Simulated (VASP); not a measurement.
# NaF (P6_3/mmc) in VASP: notebook

Aim: see how the results for NaF move with the level of theory and the settings. Levels: PBE, r2SCAN. Tasks: single point.

Program: VASP 6.6.1. These are calculated values, not measurements. Logs are shortened: lines on timing, memory, paths and dates and some standing lists are left out, and cuts for length are marked.

**1. The cell of the first run**

Symmetry: P6_3/mmc, No. 194, hexagonal system. The conventional cell has a = 3.868 Å, b = 3.868 Å, c = 4.551 Å, α = 90.00°, β = 90.00°, γ = 120.00°. Na (site symmetry -6m2) has 5 F at 2.23 to 2.28 Å within 3.0 Å. Within 3.0 Å of F (site symmetry -6m2) lie 5 Na at 2.23 to 2.28 Å.

**2. Single point, PBE**

The input, INCAR:

```
SYSTEM = NaF
PREC = Accurate
ENCUT = 520
EDIFF = 1E-6
ISMEAR = 0
SIGMA = 0.01
LREAL = .FALSE.
LASPH = .TRUE.
NELM = 80
ALGO = Normal
ISIF = 2
LWAVE = .FALSE.
LCHARG = .FALSE.
GGA = PE
NBANDS = 22
```

The input, KPOINTS:

```
regular mesh
0
G
  12 12 6
  0 0 0
```

The input, POSCAR:

```
NaF
1.0
    3.8680646607      0.0000000000      0.0000000000
   -1.9340323304      3.3498422596      0.0000000000
    0.0000000000      0.0000000000      4.5513806589
Na F
2 2
Direct
    0.3333333333      0.6666666667     -0.0625000000
    0.6666666667      0.3333333333      0.4375000000
    0.3333333333      0.6666666667      0.4375000000
    0.6666666667      0.3333333333      0.9375000000
```

Potentials or basis: VASP PAW PBE potentials, release 64 (Na_pv, F).

Launch:

```bash
$ cat potpaw_PBE.64/Na_pv/POTCAR potpaw_PBE.64/F/POTCAR > POTCAR
$ mpirun -np 1 vasp_std > vasp.out
```

OUTCAR:

```text
SYSTEM = NaF
   PREC = Accurate
   ENCUT = 520
   EDIFF = 1E-6
   ISMEAR = 0
   LREAL = .FALSE.
   LASPH = .TRUE.
   NELM = 80
   ISIF = 2
   GGA = PE

 ion  position               nearest neighbor table
   1  0.333  0.667  0.938-   4 2.23   4 2.23   4 2.23   3 2.28   3 2.28
   2  0.667  0.333  0.438-   3 2.23   3 2.23   3 2.23   4 2.28   4 2.28
   3  0.333  0.667  0.438-   2 2.23   2 2.23   2 2.23   1 2.28   1 2.28
   4  0.667  0.333  0.938-   1 2.23   1 2.23   1 2.23   2 2.28   2 2.28

  LATTYP: Found a hexagonal cell.
 ALAT       =     3.8680646607
 C/A-ratio  =     1.1766557848

  Lattice vectors:

 A1 = (   3.8680646607,   0.0000000000,   0.0000000000)
 A2 = (  -1.9340323304,   3.3498422596,   0.0000000000)
 A3 = (   0.0000000000,   0.0000000000,   4.5513806589)

Analysis of symmetry for initial positions (statically):
=====================================================================
 Subroutine PRICEL returns:
 Original cell was already a primitive cell.

 Routine SETGRP: Setting up the symmetry group for a
 hexagonal supercell.

 Subroutine GETGRP returns: Found 24 space group operations
 (whereof  6 operations were pure point group operations)
 out of a pool of 24 trial point group operations.

The static configuration has the point symmetry C_3v.
 The point group associated with its full space group is D_6h.

Analysis of symmetry for dynamics (positions and initial velocities):
=====================================================================
 Subroutine PRICEL returns:
 Original cell was already a primitive cell.

 Routine SETGRP: Setting up the symmetry group for a
 hexagonal supercell.

 Subroutine GETGRP returns: Found 24 space group operations
 (whereof  6 operations were pure point group operations)
 out of a pool of 24 trial point group operations.

The dynamic configuration has the point symmetry C_3v.
 The point group associated with its full space group is D_6h.

 Subroutine INISYM returns: Found 24 space group operations
 (whereof  6 operations are pure point group operations),
 and found     1 'primitive' translations

----------------------------------------------------------------------------------------

                                     Primitive cell

  volume of cell :      58.9741

  direct lattice vectors                    reciprocal lattice vectors
     3.868064661  0.000000000  0.000000000     0.258527219  0.149260760  0.000000000
    -1.934032330  3.349842260  0.000000000     0.000000000  0.298521519  0.000000000
     0.000000000  0.000000000  4.551380659     0.000000000  0.000000000  0.219713550

  length of vectors
     3.868064661  3.868064661  4.551380659     0.298521519  0.298521519  0.219713550

  position of ions in fractional coordinates (direct lattice)
     0.333333333  0.666666667  0.937500000
     0.666666667  0.333333333  0.437500000
     0.333333333  0.666666667  0.437500000
     0.666666667  0.333333333  0.937500000

  ion indices of the primitive-cell ions
   primitive index   ion index
                 1           1
                 2           2
                 3           3
                 4           4

----------------------------------------------------------------------------------------

 KPOINTS: regular mesh

Automatic generation of k-mesh.
 Grid dimensions read from file:
 generate k-points for:   12   12    6

 Generating k-lattice:

  Cartesian coordinates                     Fractional coordinates (reciprocal lattice)
     0.021543935  0.012438397  0.000000000     0.083333333 -0.000000000  0.000000000
     0.000000000  0.024876793  0.000000000     0.000000000  0.083333333  0.000000000
     0.000000000  0.000000000  0.036618925     0.000000000  0.000000000  0.166666667

  Length of vectors
     0.024876793  0.024876793  0.036618925

  Shift w.r.t. Gamma in fractional coordinates (k-lattice)
     0.000000000  0.000000000  0.000000000

 Subroutine IBZKPT returns following result:
 ===========================================

 Found     76 irreducible k-points:

 Following reciprocal coordinates:
            Coordinates               Weight
  0.000000  0.000000  0.000000      1.000000
  0.083333  0.000000  0.000000      6.000000
  0.166667 -0.000000  0.000000      6.000000
  0.250000  0.000000  0.000000      6.000000
  0.333333  0.000000  0.000000      6.000000
  0.416667  0.000000  0.000000      6.000000
[... 16 lines left out ...]
  0.250000  0.000000  0.166667     12.000000
  0.333333  0.000000  0.166667     12.000000
 [... further k-points ...]
   k-points           NKPTS =     76   k-points in BZ     NKDIM =     76   number of bands    NBANDS=     22
   number of dos      NEDOS =    301   number of ions     NIONS =      4
   total plane-waves  NPLWV =  32400
   dimension x,y,z NGX =    30 NGY =   30 NGZ =   36
   dimension x,y,z NGXF=    60 NGYF=   60 NGZF=   72
   ions per type =               2   2
   NGX,Y,Z   is equivalent  to a cutoff of  12.89, 12.89, 13.15 a.u.
   NGXF,Y,Z  is equivalent  to a cutoff of  25.79, 25.79, 26.30 a.u.
 SYSTEM =  NaF
   PREC   = accura    normal or accurate (medium, high low for compatibility)
   ISTART =      0    job   : 0-new  1-cont  2-samecut
   ICHARG =      2    charge: 1-file 2-atom 10-const
   ISPIN  =      1    spin polarized calculation?
   LNONCOLLINEAR =      F non collinear calculations
   LSORBIT =      F    spin-orbit coupling
   LASPH  =      T    aspherical Exc in radial PAW
   ENCUT  =  520.0 eV  38.22 Ry    6.18 a.u.   7.19  7.19  8.46*2*pi/ulx,y,z
   NELM   =     80;   NELMIN=  2; NELMDL= -5     # of ELM steps
   EDIFF  = 0.1E-05   stopping-criterion for ELM
   LREAL  =      F    real-space projection
   EDIFFG = 0.1E-04   stopping-criterion for IOM
   NSW    =      0    number of steps for IOM
   IBRION =     -1    ionic relax: 0-MD 1-quasi-New 2-CG
   NFREE  =      0    steps in history (QN), initial steepest desc. (CG)
   ISIF   =      2    stress and relaxation
   ISYM   =      2    0-nonsym 1-usesym 2-fastsym
   POTIM  = 0.5000    time-step for ionic-motion
   TEBEG  =    0.0;   TEEND  =   0.0 temperature during run
   PSTRESS=    0.0 pullay stress
   NELECT =      28.0000    total number of electrons
   NUPDOWN=      -1.0000    fix difference up-down
   EMIN   =  10.00;   EMAX   =-10.00  energy-range for DOS
   EFERMI =   0.00;   METHOD = LEGACY
   ISMEAR =     0;   SIGMA  =   0.01  broadening in eV -4-tet -1-fermi 0-gaus
   EFERMI_NEDOS =   21; number of points for ismear=-14 and -15
   IALGO  =     38    algorithm
   IMIX   =      4    mixing-type and parameters
     AMIX     =   0.40;   BMIX     =  1.00
     AMIX_MAG =   1.60;   BMIX_MAG =  1.00
  volume/ion in A,a.u.               =      14.74        99.49
  Fermi-wavevector in a.u.,A,eV,Ry     =   1.277146  2.413455 22.192476  1.631101
  Thomas-Fermi vector in A             =   2.409762
   LORBIT       =      0    0 simple, 1 ext, 2 COOP (PROOUT), +10 PAW based schemes
   GGA     = PE    functional components
   LHFCALC =     F    Hartree Fock is set to
   AEXX    =    0.0000 exact exchange contribution
   IVDW    =     0    specifies the selected vdW correction
   LEPSILON=     F    determine dielectric tensor
   LRPA    =     F    only Hartree local field effects (RPA)
 non-spin polarized calculation
 Gauss-broadening in eV      SIGMA  =   0.01
  energy-cutoff  :      520.00
  volume of cell :       58.97
 maximum number of plane-waves:      1608
 NGX is ok and might be reduce to    30

 number of electron      27.9999962 magnetization

 Free energy of the ion-electron system (eV)
  ---------------------------------------------------
  ext. energy  EPLUGINS =         0.00000000
  ---------------------------------------------------
  free energy    TOTEN  =       -16.96461339 eV

  energy without entropy =      -16.96461339  energy(sigma->0) =      -16.96461339

 E-fermi :  -2.7363     XC(G=0):  -8.1540

 val. band max:       -2.7929954034   @ k =   0.0000   0.0000   0.0000
 cond. band min:       2.8846032241   @ k =   0.0000   0.0000   0.0000
 fundamental gap:      5.6775986275
 Fermi energy:        -2.7362856585

 k-point     1 :       0.0000    0.0000    0.0000
  band No.  band energies     occupation
      1     -21.9168      2.00000
      2     -21.8849      2.00000
      3     -21.8386      2.00000
      4     -21.8386      2.00000
      5     -21.7881      2.00000
      6     -21.7881      2.00000
[... 14 lines left out ...]
     21      15.4012      0.00000
     22      15.6827      0.00000

 k-point     2 :       0.0833    0.0000    0.0000
  band No.  band energies     occupation
      1     -22.0152      2.00000
      2     -21.9320      2.00000
      3     -21.8826      2.00000
      4     -21.8400      2.00000
      5     -21.7879      2.00000
      6     -21.7479      2.00000
[... 14 lines left out ...]
     21      15.4768      0.00000
     22      15.5424      0.00000

 k-point     3 :       0.1667   -0.0000    0.0000
  band No.  band energies     occupation
      1     -22.1432      2.00000
      2     -22.0665      2.00000
      3     -21.8758      2.00000
      4     -21.8438      2.00000
      5     -21.7875      2.00000
      6     -21.7534      2.00000
[... 14 lines left out ...]
     21      14.6858      0.00000
     22      14.9100      0.00000
[... 476 lines left out ...]
 k-point    23 :       0.2500    0.0000    0.1667
  band No.  band energies     occupation
      1     -22.3196      2.00000
      2     -22.2749      2.00000
      3     -21.8444      2.00000
      4     -21.8348      2.00000
      5     -21.7911      2.00000
      6     -21.7603      2.00000
[... 14 lines left out ...]
     21      14.1511      0.00000
     22      14.2753      0.00000

 k-point    24 :       0.3333    0.0000    0.1667
  band No.  band energies     occupation
      1     -22.3902      2.00000
      2     -22.3562      2.00000
      3     -21.8488      2.00000
      4     -21.8263      2.00000
      5     -21.7912      2.00000
      6     -21.7644      2.00000
[... 14 lines left out ...]
     21      13.6901      0.00000
     22      13.7922      0.00000

 [... further k-points ...]

------------------------ aborting loop because EDIFF is reached ----------------------------------------

  FORCE on cell =-STRESS in cart. coord.  units (eV):
  Direction    XX          YY          ZZ          XY          YZ          ZX
  --------------------------------------------------------------------------------------
  -------------------------------------------------------------------------------------
  Total        0.8443235      0.8443235      1.0816175     -0.0000000      0.0000000      0.0000000
  in kB       22.9381411     22.9381411     29.3848220     -0.0000000      0.0000000      0.0000000
  external PRESSURE =      25.0870347 kB  Pullay stress =       0.0000000 kB

 VOLUME and BASIS-vectors are now :
 -----------------------------------------------------------------------------
  energy-cutoff  :      520.00
  volume of cell :       58.97
      direct lattice vectors                 reciprocal lattice vectors
     3.868064661  0.000000000  0.000000000     0.258527219  0.149260760  0.000000000
    -1.934032330  3.349842260  0.000000000     0.000000000  0.298521519  0.000000000
     0.000000000  0.000000000  4.551380659     0.000000000  0.000000000  0.219713550

 POSITION                                       TOTAL-FORCE (eV/Angst)
 -----------------------------------------------------------------------------------
     -0.00000      2.23323      4.26692        -0.000000     -0.000000     -0.000000
      1.93403      1.11661      1.99123         0.000000      0.000000      0.000000
     -0.00000      2.23323      1.99123         0.000000     -0.000000     -0.000000
      1.93403      1.11661      4.26692        -0.000000      0.000000      0.000000
 -----------------------------------------------------------------------------------
    total drift:                               -0.000000      0.000000      0.000000

  FREE ENERGIE OF THE ION-ELECTRON SYSTEM (eV)
  ---------------------------------------------------
  free  energy   TOTEN  =       -16.9646133894 eV

  energy  without entropy=      -16.9646133894  energy(sigma->0) =      -16.96461339
```

Run time: 39 s. Hardware: 1 thread of Intel Xeon 6975P-C (Granite Rapids), shared host; peak memory 0.22 GiB.

Results:

- Free energy: -16.9646 eV
- Pressure: 2.5 GPa
- Band gap on the k mesh: 5.68 eV

Stress tensor (GPa, compression positive):
```
2.29 0.00 0.00
0.00 2.29 0.00
0.00 0.00 2.94
```

Caveat: the structure was generated, so it needn't be the stable form of NaF.

(Part 1 of 2 ends here.)
